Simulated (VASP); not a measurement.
Write the native input for VASP 6.6.1 that does the following.

```yaml
Task: single point
Functional: PBE
Dispersion: D3(BJ)
Potentials_or_basis: VASP PAW PBE potentials, release 64 (O_h, C_h)
Cutoff: 1000 eV
k_mesh: 1 × 1 × 1
Occupations: fermi-dirac, width 0.02 eV
Spin: no spin polarisation
Dipole_correction: no
Further_INCAR_settings: ALGO = Normal; EDIFF = 1e-06; NBANDS = 42
```

The structure of CO lies in POSCAR:

```
CO
1.0
    7.0338500000      0.0000000000      0.0000000000
    0.0000000000      7.0338500000      0.0000000000
    0.0000000000      0.0000000000      7.0338500000
O C
6 6
Direct
    0.8898540629      0.6335363990      0.3276157439
   -0.1459797977      0.2293196471      0.0273107900
    0.2671936422      0.8167362113      0.9044833199
    0.4864334610      0.4914378328      0.3850664999
    0.3383637695      0.0575360578      0.3537038748
    0.7085308899      0.6836085501      0.9003746170
    0.9244155050      0.7901789205      0.3113373188
   -0.1327011523      0.0707436184      0.0372768825
    0.2348784805      0.7339081726      0.7704884238
    0.3560070232      0.5344868031      0.2938078008
    0.4259118406     -0.0326848028      0.4529098573
    0.6911861925      0.7112178963      0.7399645998
```

The input as run:

INCAR

```
PREC     = Accurate       # precision mode
ENCUT    = 1000           # plane-wave cutoff, eV
EDIFF    = 1E-6           # SCF threshold, eV
ISMEAR   = -1             # smearing method
SIGMA    = 0.02           # smearing width, eV
LREAL    = F              # projectors in reciprocal space
LASPH    = T              # aspherical terms in the spheres
NELM     = 120            # most SCF steps
ALGO     = Normal         # electronic algorithm
ISIF     = 2              # what is computed and relaxed
LWAVE    = F              # write WAVECAR
LCHARG   = F              # write CHGCAR
GGA      = PE             # functional
IVDW     = 12             # dispersion correction
NBANDS   = 42             # bands
GGA_COMPAT= F
```

KPOINTS

```
regular mesh
0
Gamma
  1 1 1
```

Potentials or basis: VASP PAW PBE potentials, release 64 (O_h, C_h).

Run with:

```bash
$ cat potpaw_PBE.64/O_h/POTCAR potpaw_PBE.64/C_h/POTCAR > POTCAR
$ mpirun -np 1 vasp_gam > vasp.out
```

It gave:

```yaml
Pressure: 0.2 GPa
Largest_force: 2.682 eV/Å
Dispersion_energy_per_atom: -0.048 eV
```

Caveat: the k points lie up to 0.89 Å⁻¹ apart, too coarse for converged energies, forces and pressures; the atoms stand as in a frame of molecular dynamics.

Run time: 86 s on 1 thread of Intel(R) Xeon(R) Platinum 8488C (Sapphire Rapids), with other jobs on the host, peak memory 0.85 GiB.
